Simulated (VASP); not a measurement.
# Cr (Fd-3m) in VASP: relaxation of cell and atoms with PBE

Aim: the relaxation of cell and atoms of Cr with PBE.

Program: VASP 6.6.1. These are calculated values, not measurements. Logs are shortened: lines on timing, memory, paths and dates and some standing lists are left out, and cuts for length are marked.

## (1) The cell of the first run

The structure is cubic, space group Fd-3m (No. 227). Conventional cell: a = 3.874 Å, b = 3.874 Å, c = 3.874 Å, α = 90.00°, β = 90.00°, γ = 90.00°. Within 2.2 Å of Cr (site symmetry -43m) lie 4 Cr at 1.68 Å.

This isn't the form of Cr at room conditions, which is bcc.

## (2) Relaxation of cell and atoms, PBE, collinear spin, ferromagnetic start, target pressure 410 GPa, at which the enthalpy is minimised

Contents of INCAR:

```
SYSTEM = Cr
PREC = Accurate
ENCUT = 700
EDIFF = 1E-7
ISMEAR = -1
SIGMA = 0.1
LREAL = .False.
LASPH = .True.
NELM = 200
ALGO = Normal
ISIF = 3
LWAVE = .False.
LCHARG = .False.
ISPIN = 2
MAGMOM = 2 2
LORBIT = 11
LMAXMIX = 4
GGA = PE
IBRION = 2
NSW = 60
EDIFFG = -0.005
PSTRESS = 4100.0
GGA_COMPAT = .False.
NELMIN = 4
```

Contents of KPOINTS:

```
regular mesh
0
Gamma
  16 16 16
  0 0 0
```

Contents of POSCAR:

```
Cr
1.0
    0.0000000000      1.9370677639      1.9370677639
    1.9370677639      0.0000000000      1.9370677639
    1.9370677639      1.9370677639      0.0000000000
Cr
2
Direct
   -0.1250000000     -0.1250000000     -0.1250000000
    0.1250000000      0.1250000000      0.1250000000
```

Potentials or basis: VASP PAW PBE potentials, release 64 (Cr_sv).

Started as:

```
> cat potpaw_PBE.64/Cr_sv/POTCAR > POTCAR
> mpirun -np 1 vasp_std > vasp.out
```

OUTCAR:

```text
SYSTEM = Cr
   PREC = Accurate
   ENCUT = 700
   EDIFF = 1E-7
   ISMEAR = -1
   LREAL = .False.
   LASPH = .True.
   NELM = 200
   ISIF = 3
   ISPIN = 2
   LORBIT = 11
   GGA = PE
   IBRION = 2
   NSW = 60
   EDIFFG = -0.005
   PSTRESS = 4100.0
   NELMIN = 4

 ion  position               nearest neighbor table
   1  0.875  0.875  0.875-   2 1.68   2 1.68   2 1.68   2 1.68
   2  0.125  0.125  0.125-   1 1.68   1 1.68   1 1.68   1 1.68

  LATTYP: Found a face centered cubic cell.
 ALAT       =     3.8741355278

  Lattice vectors:

 A1 = (   0.0000000000,   1.9370677639,   1.9370677639)
 A2 = (   1.9370677639,   0.0000000000,   1.9370677639)
 A3 = (   1.9370677639,   1.9370677639,   0.0000000000)

Analysis of symmetry for initial positions (statically):
=====================================================================
 Subroutine PRICEL returns:
 Original cell was already a primitive cell.

 Routine SETGRP: Setting up the symmetry group for a
 face centered cubic supercell.

 Subroutine GETGRP returns: Found 48 space group operations
 (whereof 12 operations were pure point group operations)
 out of a pool of 48 trial point group operations.

The static configuration has the point symmetry D_3d.
 The point group associated with its full space group is O_h .

Analysis of symmetry for dynamics (positions and initial velocities):
=====================================================================
 Subroutine PRICEL returns:
 Original cell was already a primitive cell.

 Routine SETGRP: Setting up the symmetry group for a
 face centered cubic supercell.

 Subroutine GETGRP returns: Found 48 space group operations
 (whereof 12 operations were pure point group operations)
 out of a pool of 48 trial point group operations.

The dynamic configuration has the point symmetry D_3d.
 The point group associated with its full space group is O_h .

Analysis of structural, dynamic, and magnetic symmetry:
=====================================================================
 Subroutine PRICEL returns:
 Original cell was already a primitive cell.

 Routine SETGRP: Setting up the symmetry group for a
 face centered cubic supercell.

 Subroutine GETGRP returns: Found 48 space group operations
 (whereof 12 operations were pure point group operations)
 out of a pool of 48 trial point group operations.

The overall configuration has the point symmetry D_3d.
 The point group associated with its full space group is O_h .

 Subroutine INISYM returns: Found 48 space group operations
 (whereof 12 operations are pure point group operations),
 and found     1 'primitive' translations
[... 115 lines left out ...]
     AMIX_MAG =   1.60;   BMIX_MAG =  1.00
  volume/ion in A,a.u.               =       7.27        49.05
  Fermi-wavevector in a.u.,A,eV,Ry     =   2.036914  3.849209 56.450826  4.149019
  Thomas-Fermi vector in A             =   3.043268
   LORBIT       =     11    0 simple, 1 ext, 2 COOP (PROOUT), +10 PAW based schemes
   GGA     = PE    functional components
   LHFCALC =     F    Hartree Fock is set to
   AEXX    =    0.0000 exact exchange contribution
   IVDW    =     0    specifies the selected vdW correction
   LEPSILON=     F    determine dielectric tensor
   LRPA    =     F    only Hartree local field effects (RPA)
 conjugate gradient relaxation of ions
 spin polarized calculation
  energy-cutoff  :      700.00
  volume of cell :       14.54
 maximum number of plane-waves:       622
   NGX = 11   NGY = 11   NGZ = 11

--------------------------------------- Ionic step        1  -------------------------------------------

 number of electron      27.9999984 magnetization       0.0000793

 number of electron      27.9999984 magnetization      -0.0000121

 Free energy of the ion-electron system (eV)
  ---------------------------------------------------
  ext. energy  EPLUGINS =         0.00000000
  ---------------------------------------------------
  free energy    TOTEN  =        -2.10959290 eV

  energy without entropy =       -2.05851962  energy(sigma->0) =       -2.08405626

------------------------ aborting loop because EDIFF is reached ----------------------------------------

  FORCE on cell =-STRESS in cart. coord.  units (eV):
  Direction    XX          YY          ZZ          XY          YZ          ZX
  --------------------------------------------------------------------------------------
  -------------------------------------------------------------------------------------
  Total       42.0460639     42.0460639     42.0460639     -0.0000000     -0.0000000      0.0000000
  in kB     4634.1649845   4634.1649845   4634.1649845     -0.0000000     -0.0000000      0.0000000
  external PRESSURE =     534.1649845 kB  Pullay stress =    4100.0000000 kB
[... 101 lines left out ...]
  energy  without entropy=       -3.6900878247  energy(sigma->0) =       -3.71787053

  enthalpy is  TOTEN    =        35.0103441495 eV   P V=       38.7559973875

[... ionic steps 4 to 11 ...]

--------------------------------------- Ionic step       12  -------------------------------------------

 number of electron      27.9999997 magnetization      -0.0000000

 number of electron      27.9999997 magnetization       0.0000000
[... 77 lines left out ...]
 number of electron      27.9999998 magnetization       0.0000001

 number of electron      27.9999998 magnetization      -0.0000001

 Free energy of the ion-electron system (eV)
  ---------------------------------------------------
  ext. energy  EPLUGINS =         0.00000000
  ---------------------------------------------------
  free energy    TOTEN  =        -3.49422309 eV

  energy without entropy =       -3.43924755  energy(sigma->0) =       -3.46673532

 E-fermi :  23.1263     XC(G=0): -15.9404

 val. band max:       23.1173517438   @ k =   0.5000   0.2500   0.1250
 cond. band min:      23.1439156805   @ k =  -0.4375   0.3750   0.0000
 fundamental gap:      0.0265639368
 Fermi energy:        23.1263241968

 spin component 1

 k-point     1 :       0.0000    0.0000    0.0000
  band No.  band energies     occupation
      1     -51.8654      1.00000
      2     -46.1307      1.00000
      3     -22.9973      1.00000
      4     -22.9973      1.00000
      5     -22.9973      1.00000
      6     -18.6431      1.00000
[... 541 lines left out ...]
     19      29.6530      0.00000
     20      39.0856      0.00000

 [... further k-points ...]

 spin component 2

 k-point     1 :       0.0000    0.0000    0.0000
  band No.  band energies     occupation
      1     -51.8654      1.00000
      2     -46.1307      1.00000
      3     -22.9973      1.00000
      4     -22.9973      1.00000
      5     -22.9973      1.00000
      6     -18.6431      1.00000
[... 576 lines left out ...]
  energy  without entropy=       -3.4392475509  energy(sigma->0) =       -3.46673532

  enthalpy is  TOTEN    =        35.0073414086 eV   P V=       38.5015645033

 reached required accuracy - stopping structural energy minimisation

 total charge

# of ion       s       p       d       tot
------------------------------------------
    1        2.277   6.056   4.972  13.306
    2        2.277   6.056   4.972  13.306
--------------------------------------------------
tot          4.554  12.112   9.945  26.612

 magnetization (x)

# of ion       s       p       d       tot
------------------------------------------
    1        0.000   0.000   0.000   0.000
    2        0.000   0.000   0.000   0.000
--------------------------------------------------
tot          0.000   0.000   0.000   0.000
```

Run time: 10 min. Hardware: 1 thread of Intel Xeon 6975P-C (Granite Rapids), shared host; peak memory 0.23 GiB.

What came out:

| Quantity | Value |
| --- | --- |
| Free energy | -3.4942 eV |
| Relaxed volume | 7.52 Å³/atom |
| Relaxed cell | a = 2.771 Å, b = 2.771 Å, c = 2.771 Å, α = 60.00°, β = 60.00°, γ = 60.00° |
| Space group after relaxing (to 0.1 Å) | Fd-3m (No. 227) |
| Energy change on relaxing (the run minimises the enthalpy) | -692.3 meV/atom |
| Ionic steps | 14 |
| Pressure after relaxing | 409.9 GPa |
| Band gap on the k mesh | zero (filled and empty bands overlap) |
| Net moment | 0.00 μB per cell |
| Valence electrons inside the program's atomic spheres | Cr 13.31 |

Step by step:
```csv
step,energy change (eV),largest force (eV/Å),pressure (GPa),volume (Å³)
1,0.0000,0.0000,463.42,14.54
2,-9.2114,0.0000,130.00,20.25
3,-1.6361,0.0000,400.26,15.14
4,-1.3877,0.0000,409.83,15.05
5,-1.3613,0.0000,410.84,15.04
6,-1.3642,0.0000,410.74,15.04
7,-1.3730,0.0000,410.39,15.04
8,-1.3731,0.0000,410.39,15.04
9,-1.3736,0.0000,410.38,15.04
10,-1.3746,0.0000,410.35,15.04
11,-1.3767,0.0000,410.32,15.04
12,-1.3807,0.0000,410.21,15.04
13,-1.3887,0.0000,409.78,15.05
14,-1.3846,0.0000,409.93,15.05
```

Final structure:
```
Cr
1.0
     0.00000    1.95941    1.95941
     1.95941    0.00000    1.95941
     1.95941    1.95941    0.00000
Cr
2
Direct
  0.87500 0.87500 0.87500
  0.12500 0.12500 0.12500
```

Caveat: the cell is relaxed towards a set pressure, so the run minimises the enthalpy, not the energy; atoms lie so close that the PAW spheres overlap strongly, which falsifies energies and pressures; the moments typed at the start vanished in this run.

The gap in the log of VASP goes by the Fermi energy; the results here count the filled bands.